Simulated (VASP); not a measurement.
A run of VASP 6.6.1 is set up as follows.

The input INCAR:

```
SYSTEM = CdS
ALGO = Normal
EDIFF = 1E-6
ENCUT = 500
GGA = CA
GGA_COMPAT = .FALSE.
ISIF = 2
ISMEAR = 0
ISYM = 0
LASPH = .TRUE.
LCHARG = .TRUE.
LELF = .TRUE.
LREAL = .FALSE.
LVHAR = .TRUE.
LWAVE = .FALSE.
NBANDS = 26
NELM = 120
PREC = Accurate
SIGMA = 0.05
```

File KPOINTS:

```
Automatic mesh
0
Gamma
  6 6 4
  0.5 0.5 0.5
```

File POSCAR:

```
CdS
1.0
    4.1439852007      0.0000000000      0.0000000000
   -2.0719926003      3.5887964567      0.0000000000
    0.0000000000      0.0000000000      6.7191125289
Cd S
2 2
Direct
    0.3333333333      0.6666666667      0.0038915077
    0.6666666667      0.3333333333      0.5038915077
    0.3333333333      0.6666666667      0.3811084923
    0.6666666667      0.3333333333      0.8811084923
```

Potentials or basis: VASP PAW LDA potentials, release 64 (Cd, S).

Launch:

```sh
$ cat potpaw_LDA.64/Cd/POTCAR potpaw_LDA.64/S/POTCAR > POTCAR
$ mpirun -np 1 vasp_std > vasp.out
```

Question: What does it give for the band gap on the k mesh?

Answer: 1.76 eV.

Question: What does it give for the pressure?

Answer: -2.3 GPa.

Forces in eV/Å, atoms in the order of the input:
```
Cd   0.000  0.000 -0.002
Cd   0.000  0.000 -0.002
S    0.000  0.000  0.002
S    0.000  0.000  0.002
```

Caveat: a shifted mesh leaves out Γ, where band edges can lie. A k mesh can miss the band edges.

Timing: the LDA single point behind this (4 atoms in its input) took 5.6 min (wall time) on one MPI rank of Intel Xeon 8481C. The host was shared with other jobs.
